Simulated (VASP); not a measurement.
# Zr (P6_3/mmc) in VASP: single point with PBE

Aim: the single point of Zr with PBE.

All numbers are computed with VASP 6.6.1; they aren't measurements. Logs are shortened: lines on timing, memory, paths and dates and some standing lists are left out, and cuts for length are marked.

## (1) The cell of the first run

The structure is hexagonal, space group P6_3/mmc (No. 194). Conventional cell: a = 3.231 Å, b = 3.231 Å, c = 5.175 Å, α = 90.00°, β = 90.00°, γ = 120.00°. Zr (site symmetry -6m2) has 12 Zr at 3.19 to 3.23 Å within 4.2 Å.

## (2) Single point, PBE

File INCAR:

```
SYSTEM = Zr
ALGO = Normal ; EDIFF = 1E-6
ENCUT = 500 ; GGA = PE
GGA_COMPAT = .False. ; ISIF = 2
ISMEAR = -1 ; LASPH = .True.
LCHARG = .True. ; LELF = .True.
LREAL = .False. ; LVHAR = .True.
LWAVE = .False. ; NBANDS = 19
NELM = 120 ; PREC = Accurate
SIGMA = 0.08
```

File KPOINTS:

```
k-points
0
Gamma
  16 16 9
  0 0 0
```

File POSCAR:

```
Zr
1.0
    3.2310992966      0.0000000000      0.0000000000
   -1.6155496483      2.7982140730      0.0000000000
    0.0000000000      0.0000000000      5.1751358152
Zr
2
Direct
    0.3333333333      0.6666666667      0.2500000000
    0.6666666667      0.3333333333      0.7500000000
```

Potentials or basis: VASP PAW PBE potentials, release 64 (Zr_sv).

Started as:

```
$ cat potpaw_PBE.64/Zr_sv/POTCAR > POTCAR
$ mpirun -np 1 vasp_std > vasp.out
```

OUTCAR:

```text
SYSTEM = Zr
   EDIFF = 1E-6
   ENCUT = 500
   GGA = PE
   ISIF = 2
   ISMEAR = -1
   LASPH = .True.
   LREAL = .False.
   NELM = 120
   PREC = Accurate

 ion  position               nearest neighbor table
   1  0.333  0.667  0.250-   2 3.19   2 3.19   2 3.19   2 3.19   2 3.19   2 3.19
   2  0.667  0.333  0.750-   1 3.19   1 3.19   1 3.19   1 3.19   1 3.19   1 3.19

  LATTYP: Found a hexagonal cell.
 ALAT       =     3.2310992966
 C/A-ratio  =     1.6016641211

  Lattice vectors:

 A1 = (   3.2310992966,   0.0000000000,   0.0000000000)
 A2 = (  -1.6155496483,   2.7982140730,   0.0000000000)
 A3 = (   0.0000000000,   0.0000000000,   5.1751358152)

Analysis of symmetry for initial positions (statically):
=====================================================================
 Subroutine PRICEL returns:
 Original cell was already a primitive cell.

 Routine SETGRP: Setting up the symmetry group for a
 hexagonal supercell.

 Subroutine GETGRP returns: Found 24 space group operations
 (whereof 12 operations were pure point group operations)
 out of a pool of 24 trial point group operations.

The static configuration has the point symmetry D_3d.
 The point group associated with its full space group is D_6h.

Analysis of symmetry for dynamics (positions and initial velocities):
=====================================================================
 Subroutine PRICEL returns:
 Original cell was already a primitive cell.

 Routine SETGRP: Setting up the symmetry group for a
 hexagonal supercell.

 Subroutine GETGRP returns: Found 24 space group operations
 (whereof 12 operations were pure point group operations)
 out of a pool of 24 trial point group operations.

The dynamic configuration has the point symmetry D_3d.
 The point group associated with its full space group is D_6h.

 Subroutine INISYM returns: Found 24 space group operations
 (whereof 12 operations are pure point group operations),
 and found     1 'primitive' translations

----------------------------------------------------------------------------------------

                                     Primitive cell

  volume of cell :      46.7900

  direct lattice vectors                    reciprocal lattice vectors
     3.231099297  0.000000000  0.000000000     0.309492191  0.178685400  0.000000000
    -1.615549648  2.798214073  0.000000000     0.000000000  0.357370799  0.000000000
     0.000000000  0.000000000  5.175135815     0.000000000  0.000000000  0.193231644

[... 81 lines left out ...]
   ENCUT  =  500.0 eV  36.75 Ry    6.06 a.u.   5.89  5.89  9.44*2*pi/ulx,y,z
   NELM   =    120;   NELMIN=  2; NELMDL= -5     # of ELM steps
   EDIFF  = 0.1E-05   stopping-criterion for ELM
   LREAL  =      F    real-space projection
   EDIFFG = 0.1E-04   stopping-criterion for IOM
   NSW    =      0    number of steps for IOM
   IBRION =     -1    ionic relax: 0-MD 1-quasi-New 2-CG
   NFREE  =      0    steps in history (QN), initial steepest desc. (CG)
   ISIF   =      2    stress and relaxation
   ISYM   =      2    0-nonsym 1-usesym 2-fastsym
   POTIM  = 0.5000    time-step for ionic-motion
   TEBEG  =    0.0;   TEEND  =   0.0 temperature during run
   PSTRESS=    0.0 pullay stress
   NELECT =      24.0000    total number of electrons
   NUPDOWN=      -1.0000    fix difference up-down
   EMIN   =  10.00;   EMAX   =-10.00  energy-range for DOS
   EFERMI =   0.00;   METHOD = LEGACY
   ISMEAR =    -1;   SIGMA  =   0.08  broadening in eV -4-tet -1-fermi 0-gaus
   EFERMI_NEDOS =   21; number of points for ismear=-14 and -15
   IALGO  =     38    algorithm
   IMIX   =      4    mixing-type and parameters
     AMIX     =   0.40;   BMIX     =  1.00
     AMIX_MAG =   1.60;   BMIX_MAG =  1.00
  volume/ion in A,a.u.               =      23.39       157.88
  Fermi-wavevector in a.u.,A,eV,Ry     =   1.310472  2.476432 23.365769  1.717336
  Thomas-Fermi vector in A             =   2.440999
   LORBIT       =      0    0 simple, 1 ext, 2 COOP (PROOUT), +10 PAW based schemes
   GGA     = PE    functional components
   LHFCALC =     F    Hartree Fock is set to
   AEXX    =    0.0000 exact exchange contribution
   IVDW    =     0    specifies the selected vdW correction
   LEPSILON=     F    determine dielectric tensor
   LRPA    =     F    only Hartree local field effects (RPA)
 non-spin polarized calculation
  energy-cutoff  :      500.00
  volume of cell :       46.79
 maximum number of plane-waves:      1200
 NGX is ok and might be reduce to    24

 number of electron      24.0000001 magnetization

 Free energy of the ion-electron system (eV)
  ---------------------------------------------------
  ext. energy  EPLUGINS =         0.00000000
  ---------------------------------------------------
  free energy    TOTEN  =       -17.06280997 eV

  energy without entropy =      -17.01924991  energy(sigma->0) =      -17.04102994

 E-fermi :   8.9225     XC(G=0): -11.0598

 val. band max:        8.9218855906   @ k =   0.0000   0.0000   0.4444
 cond. band min:       8.9336341945   @ k =   0.3125   0.3125   0.4444
 fundamental gap:      0.0117486040
 Fermi energy:         8.9225321018

 k-point     1 :       0.0000    0.0000    0.0000
  band No.  band energies     occupation
      1     -39.9050      2.00000
      2     -39.7569      2.00000
      3     -18.4121      2.00000
      4     -17.5578      2.00000
      5     -17.5578      2.00000
      6     -17.4323      2.00000
[... 505 lines left out ...]
      6     -17.7675      2.00000
[... 11 lines left out ...]
     18      13.7920      0.00000
     19      14.0584      0.00000

 [... further k-points ...]

------------------------ aborting loop because EDIFF is reached ----------------------------------------

  FORCE on cell =-STRESS in cart. coord.  units (eV):
  Direction    XX          YY          ZZ          XY          YZ          ZX
  --------------------------------------------------------------------------------------
  -------------------------------------------------------------------------------------
  Total        0.0168296      0.0168296      0.0141967      0.0000000      0.0000000      0.0000000
  in kB        0.5762766      0.5762766      0.4861225      0.0000000      0.0000000      0.0000000
  external PRESSURE =       0.5462252 kB  Pullay stress =       0.0000000 kB

 VOLUME and BASIS-vectors are now :
 -----------------------------------------------------------------------------
  energy-cutoff  :      500.00
  volume of cell :       46.79
      direct lattice vectors                 reciprocal lattice vectors
     3.231099297  0.000000000  0.000000000     0.309492191  0.178685400  0.000000000
    -1.615549648  2.798214073  0.000000000     0.000000000  0.357370799  0.000000000
     0.000000000  0.000000000  5.175135815     0.000000000  0.000000000  0.193231644

 POSITION                                       TOTAL-FORCE (eV/Angst)
 -----------------------------------------------------------------------------------
     -0.00000      1.86548      1.29378         0.000000     -0.000000      0.000000
      1.61555      0.93274      3.88135        -0.000000      0.000000      0.000000
 -----------------------------------------------------------------------------------
    total drift:                               -0.000000      0.000000     -0.000000

  FREE ENERGIE OF THE ION-ELECTRON SYSTEM (eV)
  ---------------------------------------------------
  free  energy   TOTEN  =       -17.0628099700 eV

  energy  without entropy=      -17.0192499102  energy(sigma->0) =      -17.04102994
```

OSZICAR:

```text
N       E                     dE             d eps       ncg     rms          rms(c)
DAV:   1     0.209839694944E+03    0.20984E+03   -0.12995E+04  5716   0.122E+03
DAV:   2    -0.188319915159E+01   -0.21172E+03   -0.20758E+03  6625   0.361E+02
DAV:   3    -0.173864694619E+02   -0.15503E+02   -0.15379E+02 10366   0.701E+01
DAV:   4    -0.177653643216E+02   -0.37889E+00   -0.37844E+00  6710   0.114E+01
DAV:   5    -0.177769984209E+02   -0.11634E-01   -0.11631E-01  8474   0.136E+00    0.142E+01
DAV:   6    -0.171744470905E+02    0.60255E+00   -0.93905E-01  6207   0.731E+00    0.556E+00
DAV:   7    -0.170565868936E+02    0.11786E+00   -0.59691E-01  7975   0.511E+00    0.112E+00
DAV:   8    -0.170627128528E+02   -0.61260E-02   -0.40300E-02  7542   0.146E+00    0.248E-01
DAV:   9    -0.170628525732E+02   -0.13972E-03   -0.14882E-03  7401   0.340E-01    0.322E-02
DAV:  10    -0.170628090704E+02    0.43503E-04   -0.36335E-05  7497   0.355E-02    0.232E-02
DAV:  11    -0.170628099700E+02   -0.89963E-06   -0.94319E-06  6316   0.333E-02
   1 F= -.17062810E+02 E0= -.17041030E+02  d E =-.435601E-01
```

stdout:

```text
POSCAR found type information on POSCAR Zr
 POSCAR found :  1 types and       2 ions
 scaLAPACK will be used
 LDA part: xc-table for (Slater+PW92), standard interpolation
 POSCAR, INCAR and KPOINTS ok, starting setup
 FFT: planning ... GRIDC
 FFT: planning ... GRID_SOFT
 FFT: planning ... GRID
 WAVECAR not read
 entering main loop
```

Run time: 2.6 min. Hardware: 1 thread of Intel Xeon 8481C, shared host; peak memory 0.23 GiB.

What came out:

- Free energy: -17.0628 eV
- Pressure: 0.1 GPa
- Band gap on the k mesh: zero (bands 12 and 13 overlap by 1.09 eV)

Levels at points of the mesh, in eV from the Fermi level:
| k point | band 9 | band 10 | band 11 | band 12 | band 13 | band 14 | band 15 | band 16 |
| --- | --- | --- | --- | --- | --- | --- | --- | --- |
| (0.00, 0.00, 0.00) | -5.63 | -3.00 | 0.89 | 0.89 | 0.98 | 1.13 | 1.56 | 1.56 |
| (0.50, 0.00, 0.00) | -2.53 | -2.48 | -2.11 | -0.19 | 0.59 | 0.77 | 1.44 | 4.91 |
